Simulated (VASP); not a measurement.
Input of a VASP 6.6.1 run:

Contents of INCAR:

```
ALGO = Normal
EDIFF = 1E-7
EDIFFG = -0.01
ENCUT = 500
GGA = PE
GGA_COMPAT = F
IBRION = 2
ISIF = 3
ISMEAR = -1
LASPH = T
LCHARG = F
LREAL = F
LWAVE = F
NELM = 120
NELMIN = 4
NSW = 80
PREC = Accurate
PSTRESS = 20.0
SIGMA = 0.1
```

KPOINTS

```
k-points
0
Gamma
  14 14 14
```

The input POSCAR:

```
Ir
1.0
    0.0000000000      1.9156000000      1.9156000000
    1.9156000000      0.0000000000      1.9156000000
    1.9156000000      1.9156000000      0.0000000000
Ir
1
Direct
    0.0000000000      0.0000000000      0.0000000000
```

Potentials or basis: VASP PAW PBE potentials, release 64 (Ir).

The run is started by

```sh
$ cat potpaw_PBE.64/Ir/POTCAR > POTCAR
$ mpirun -np 1 vasp_std > vasp.out
```

Question: Predict the band gap on the k mesh.

Answer: Zero (an odd number of electrons rules out a gap without spin polarisation).

Question: What does it give for the relaxed cell?

Answer: a = 2.734 Å, b = 2.734 Å, c = 2.734 Å, α = 60.00°, β = 60.00°, γ = 60.00°.

Step by step:
```csv
step,energy change (eV),largest force (eV/Å),pressure (GPa),volume (Å³)
1,0.0000,0.0000,12.59,14.06
2,0.1196,0.0000,-26.43,16.04
3,-0.0177,0.0000,1.53,14.47
4,-0.0175,0.0000,1.98,14.45
```

Caveat: the cell is relaxed towards a set pressure, so the run minimises the enthalpy, not the energy; spin-orbit coupling is left out, which moves the levels of the heavy elements. PBE usually gives volumes a little too large and moduli too small.

The PBE cell relaxation behind this took 27 s of wall time on one MPI rank of Intel Xeon 8481C. The host was shared, so the time is rough.
